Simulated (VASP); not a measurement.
# CsSnI3 (Pm-3m) in VASP: further runs, part 2 of 2

VASP 6.6.1.

## 3. Single point, PBEsol

This run uses another cell than the first one, of 46.84 Å³/atom.

Input file INCAR:

```
PREC = Accurate
ENCUT = 500
EDIFF = 1E-6
ISMEAR = 0
SIGMA = 0.01
LREAL = False
LASPH = True
NELM = 120
ALGO = Normal
ISIF = 2
LWAVE = False
LCHARG = False
GGA = PS
NBANDS = 30
GGA_COMPAT = False
```

Input file KPOINTS:

```
regular mesh
0
Gamma
  3 3 3
```

Input file POSCAR:

```
CsSnI3
1.0
    6.1640497518      0.0000000000      0.0000000000
    0.0000000000      6.1640497518      0.0000000000
    0.0000000000      0.0000000000      6.1640497518
Cs Sn I
1 1 3
Direct
    0.0000000000      0.0000000000      0.0000000000
    0.5000000000      0.5000000000      0.5000000000
    0.0000000000      0.5000000000      0.5000000000
    0.5000000000      0.0000000000      0.5000000000
    0.5000000000      0.5000000000      0.0000000000
```

Potentials or basis: VASP PAW PBE potentials, release 64 (Cs_sv, Sn_d, I).

On the command line:

```sh
$ cat potpaw_PBE.64/Cs_sv/POTCAR potpaw_PBE.64/Sn_d/POTCAR potpaw_PBE.64/I/POTCAR > POTCAR
$ mpirun -np 1 vasp_std > vasp.out
```

OUTCAR:

```text
PREC = Accurate
   ENCUT = 500
   EDIFF = 1E-6
   ISMEAR = 0
   LREAL = False
   LASPH = True
   NELM = 120
   ISIF = 2
   GGA = PS

 ion  position               nearest neighbor table
   1  0.000  0.000  0.000-
   2  0.500  0.500  0.500-   3 3.08   4 3.08   5 3.08   5 3.08   4 3.08   3 3.08
   3  0.000  0.500  0.500-   2 3.08   2 3.08
   4  0.500  0.000  0.500-   2 3.08   2 3.08
   5  0.500  0.500  0.000-   2 3.08   2 3.08

  LATTYP: Found a simple cubic cell.
 ALAT       =     6.1640497518

  Lattice vectors:

 A1 = (   6.1640497518,   0.0000000000,   0.0000000000)
 A2 = (   0.0000000000,   6.1640497518,   0.0000000000)
 A3 = (   0.0000000000,   0.0000000000,   6.1640497518)

Analysis of symmetry for initial positions (statically):
=====================================================================
 Subroutine PRICEL returns:
 Original cell was already a primitive cell.

 Routine SETGRP: Setting up the symmetry group for a
 simple cubic supercell.

 Subroutine GETGRP returns: Found 48 space group operations
 (whereof 48 operations were pure point group operations)
 out of a pool of 48 trial point group operations.

The static configuration has the point symmetry O_h .

Analysis of symmetry for dynamics (positions and initial velocities):
=====================================================================
 Subroutine PRICEL returns:
 Original cell was already a primitive cell.

 Routine SETGRP: Setting up the symmetry group for a
 simple cubic supercell.

 Subroutine GETGRP returns: Found 48 space group operations
 (whereof 48 operations were pure point group operations)
 out of a pool of 48 trial point group operations.

The dynamic configuration has the point symmetry O_h .

 Subroutine INISYM returns: Found 48 space group operations
 (whereof 48 operations are pure point group operations),
 and found     1 'primitive' translations

----------------------------------------------------------------------------------------

                                     Primitive cell

  volume of cell :     234.2062

  direct lattice vectors                    reciprocal lattice vectors
     6.164049752  0.000000000  0.000000000     0.162231007  0.000000000  0.000000000
     0.000000000  6.164049752  0.000000000     0.000000000  0.162231007  0.000000000
     0.000000000  0.000000000  6.164049752     0.000000000  0.000000000  0.162231007

  length of vectors
     6.164049752  6.164049752  6.164049752     0.162231007  0.162231007  0.162231007

  position of ions in fractional coordinates (direct lattice)
     0.000000000  0.000000000  0.000000000
     0.500000000  0.500000000  0.500000000
     0.000000000  0.500000000  0.500000000
     0.500000000  0.000000000  0.500000000
     0.500000000  0.500000000  0.000000000

  ion indices of the primitive-cell ions
   primitive index   ion index
                 1           1
                 2           2
                 3           3
                 4           4
                 5           5

----------------------------------------------------------------------------------------

 KPOINTS: regular mesh

Automatic generation of k-mesh.
 Grid dimensions read from file:
 generate k-points for:    3    3    3

 Generating k-lattice:

  Cartesian coordinates                     Fractional coordinates (reciprocal lattice)
     0.054077002  0.000000000  0.000000000     0.333333333  0.000000000  0.000000000
     0.000000000  0.054077002  0.000000000     0.000000000  0.333333333  0.000000000
     0.000000000  0.000000000  0.054077002     0.000000000  0.000000000  0.333333333

  Length of vectors
     0.054077002  0.054077002  0.054077002

  Shift w.r.t. Gamma in fractional coordinates (k-lattice)
     0.000000000  0.000000000  0.000000000

 Subroutine IBZKPT returns following result:
 ===========================================

 Found      4 irreducible k-points:

 Following reciprocal coordinates:
            Coordinates               Weight
  0.000000  0.000000  0.000000      1.000000
  0.333333  0.000000  0.000000      6.000000
  0.333333  0.333333  0.000000     12.000000
  0.333333  0.333333  0.333333      8.000000
   k-points           NKPTS =      4   k-points in BZ     NKDIM =      4   number of bands    NBANDS=     30
   number of dos      NEDOS =    301   number of ions     NIONS =      5
   total plane-waves  NPLWV = 110592
   dimension x,y,z NGX =    48 NGY =   48 NGZ =   48
   dimension x,y,z NGXF=    96 NGYF=   96 NGZF=   96
   ions per type =               1   1   3
   NGX,Y,Z   is equivalent  to a cutoff of  12.95, 12.95, 12.95 a.u.
   NGXF,Y,Z  is equivalent  to a cutoff of  25.89, 25.89, 25.89 a.u.
 SYSTEM =  unknown system
   PREC   = accura    normal or accurate (medium, high low for compatibility)
   ISTART =      0    job   : 0-new  1-cont  2-samecut
   ICHARG =      2    charge: 1-file 2-atom 10-const
   ISPIN  =      1    spin polarized calculation?
   LNONCOLLINEAR =      F non collinear calculations
   LSORBIT =      F    spin-orbit coupling
   LASPH  =      T    aspherical Exc in radial PAW
   ENCUT  =  500.0 eV  36.75 Ry    6.06 a.u.  11.24 11.24 11.24*2*pi/ulx,y,z
   NELM   =    120;   NELMIN=  2; NELMDL= -5     # of ELM steps
   EDIFF  = 0.1E-05   stopping-criterion for ELM
   LREAL  =      F    real-space projection
   EDIFFG = 0.1E-04   stopping-criterion for IOM
   NSW    =      0    number of steps for IOM
   IBRION =     -1    ionic relax: 0-MD 1-quasi-New 2-CG
   NFREE  =      0    steps in history (QN), initial steepest desc. (CG)
   ISIF   =      2    stress and relaxation
   ISYM   =      2    0-nonsym 1-usesym 2-fastsym
   POTIM  = 0.5000    time-step for ionic-motion
   TEBEG  =    0.0;   TEEND  =   0.0 temperature during run
   PSTRESS=    0.0 pullay stress
   NELECT =      44.0000    total number of electrons
   NUPDOWN=      -1.0000    fix difference up-down
   EMIN   =  10.00;   EMAX   =-10.00  energy-range for DOS
   EFERMI =   0.00;   METHOD = LEGACY
   ISMEAR =     0;   SIGMA  =   0.01  broadening in eV -4-tet -1-fermi 0-gaus
   EFERMI_NEDOS =   21; number of points for ismear=-14 and -15
   IALGO  =     38    algorithm
   IMIX   =      4    mixing-type and parameters
     AMIX     =   0.40;   BMIX     =  1.00
     AMIX_MAG =   1.60;   BMIX_MAG =  1.00
  volume/ion in A,a.u.               =      46.84       316.10
  Fermi-wavevector in a.u.,A,eV,Ry     =   0.937619  1.771842 11.961274  0.879129
  Thomas-Fermi vector in A             =   2.064748
   LORBIT       =      0    0 simple, 1 ext, 2 COOP (PROOUT), +10 PAW based schemes
   GGA     = PS    functional components
   LHFCALC =     F    Hartree Fock is set to
   AEXX    =    0.0000 exact exchange contribution
   IVDW    =     0    specifies the selected vdW correction
   LEPSILON=     F    determine dielectric tensor
   LRPA    =     F    only Hartree local field effects (RPA)
 non-spin polarized calculation
 Gauss-broadening in eV      SIGMA  =   0.01
  energy-cutoff  :      500.00
  volume of cell :      234.21
 maximum number of plane-waves:      6031
 NGX is ok and might be reduce to    48

 number of electron      43.9999997 magnetization

 Free energy of the ion-electron system (eV)
  ---------------------------------------------------
  ext. energy  EPLUGINS =         0.00000000
  ---------------------------------------------------
  free energy    TOTEN  =       -15.29711212 eV

  energy without entropy =      -15.29711212  energy(sigma->0) =      -15.29711212

 E-fermi :   1.4677     XC(G=0):  -7.7764

 val. band max:        1.3848147204   @ k =   0.3333   0.3333   0.3333
 cond. band min:       4.4652645890   @ k =   0.3333   0.3333   0.3333
 fundamental gap:      3.0804498686
 Fermi energy:         1.4676745848

 k-point     1 :       0.0000    0.0000    0.0000
  band No.  band energies     occupation
      1     -19.3404      2.00000
      2     -18.9765      2.00000
      3     -18.9765      2.00000
      4     -18.9510      2.00000
      5     -18.9510      2.00000
      6     -18.9510      2.00000
[... 121 lines left out ...]
     29       7.2608      0.00000
     30       7.9937      0.00000

------------------------ aborting loop because EDIFF is reached ----------------------------------------

  FORCE on cell =-STRESS in cart. coord.  units (eV):
  Direction    XX          YY          ZZ          XY          YZ          ZX
  --------------------------------------------------------------------------------------
  -------------------------------------------------------------------------------------
  Total       -0.9378220     -0.9378220     -0.9378220      0.0000000      0.0000000     -0.0000000
  in kB       -6.4155307     -6.4155307     -6.4155307      0.0000000      0.0000000     -0.0000000
  external PRESSURE =      -6.4155307 kB  Pullay stress =       0.0000000 kB

 VOLUME and BASIS-vectors are now :
 -----------------------------------------------------------------------------
  energy-cutoff  :      500.00
  volume of cell :      234.21
      direct lattice vectors                 reciprocal lattice vectors
     6.164049752  0.000000000  0.000000000     0.162231007  0.000000000  0.000000000
     0.000000000  6.164049752  0.000000000     0.000000000  0.162231007  0.000000000
     0.000000000  0.000000000  6.164049752     0.000000000  0.000000000  0.162231007

 POSITION                                       TOTAL-FORCE (eV/Angst)
 -----------------------------------------------------------------------------------
      0.00000      0.00000      0.00000         0.000000      0.000000      0.000000
      3.08202      3.08202      3.08202         0.000000      0.000000      0.000000
      0.00000      3.08202      3.08202         0.000000      0.000000      0.000000
      3.08202      0.00000      3.08202         0.000000      0.000000      0.000000
      3.08202      3.08202      0.00000         0.000000      0.000000      0.000000
 -----------------------------------------------------------------------------------
    total drift:                                0.000000     -0.000000     -0.000000

  FREE ENERGIE OF THE ION-ELECTRON SYSTEM (eV)
  ---------------------------------------------------
  free  energy   TOTEN  =       -15.2971121220 eV

  energy  without entropy=      -15.2971121220  energy(sigma->0) =      -15.29711212
```

OSZICAR:

```text
N       E                     dE             d eps       ncg     rms          rms(c)
DAV:   1     0.336950319667E+03    0.33695E+03   -0.18028E+04   240   0.129E+03
DAV:   2     0.245282424102E+02   -0.31242E+03   -0.29948E+03   272   0.269E+02
DAV:   3    -0.140391345083E+02   -0.38567E+02   -0.38325E+02   292   0.108E+02
DAV:   4    -0.154407223618E+02   -0.14016E+01   -0.13986E+01   296   0.237E+01
DAV:   5    -0.154941923097E+02   -0.53470E-01   -0.53467E-01   354   0.446E+00    0.481E+00
DAV:   6    -0.153114294329E+02    0.18276E+00   -0.30605E-01   304   0.315E+00    0.310E+00
DAV:   7    -0.152967906954E+02    0.14639E-01   -0.22431E-01   328   0.207E+00    0.820E-01
DAV:   8    -0.152966502121E+02    0.14048E-03   -0.35336E-02   270   0.120E+00    0.289E-01
DAV:   9    -0.152970970156E+02   -0.44680E-03   -0.33916E-03   290   0.436E-01    0.589E-02
DAV:  10    -0.152970600311E+02    0.36985E-04   -0.50049E-04   292   0.171E-01    0.294E-02
DAV:  11    -0.152971247100E+02   -0.64679E-04   -0.36316E-04   294   0.113E-01    0.410E-02
DAV:  12    -0.152971144848E+02    0.10225E-04   -0.36354E-05   298   0.347E-02    0.241E-02
DAV:  13    -0.152971125818E+02    0.19030E-05   -0.66167E-06   274   0.136E-02    0.426E-03
DAV:  14    -0.152971121220E+02    0.45985E-06   -0.12280E-06   198   0.914E-03
   1 F= -.15297112E+02 E0= -.15297112E+02  d E =-.254417E-32
```

stdout:

```text
POSCAR found type information on POSCAR CsSnI
 POSCAR found :  3 types and       5 ions
 scaLAPACK will be used
 -----------------------------------------------------------------------------
|                                                                             |
|                                                                             |
|     You enforced a specific xc type in the INCAR file but a different       |
|     I HOPE YOU KNOW WHAT YOU ARE DOING!                                     |
|                                                                             |
 -----------------------------------------------------------------------------

 LDA part: xc-table for (Slater+PW92), standard interpolation
 POSCAR, INCAR and KPOINTS ok, starting setup
 FFT: planning ... GRIDC
 FFT: planning ... GRID_SOFT
 FFT: planning ... GRID
 WAVECAR not read
 entering main loop
```

Wall time 24 s (1 thread of Intel Xeon (Emerald Rapids), shared host); peak memory 0.32 GiB.

Results:

| Quantity | Value |
| --- | --- |
| Free energy | -15.2971 eV |
| Pressure | -0.6 GPa |
| Band gap on the k mesh | 3.08 eV |

Levels at points of the mesh, in eV from the valence-band top:
```tsv
k point	band 19	band 20	band 21	band 22	band 23	band 24	band 25	band 26
(0.00, 0.00, 0.00)	-0.85	-0.68	-0.68	-0.68	3.59	4.52	4.52	4.86
```

Caveat: the PAW data sets were made with another functional, which shifts forces and pressure a little; spin-orbit coupling is left out, which moves the levels of the heavy elements; an odd mesh through Γ misses points on the zone boundary, where band edges can lie.
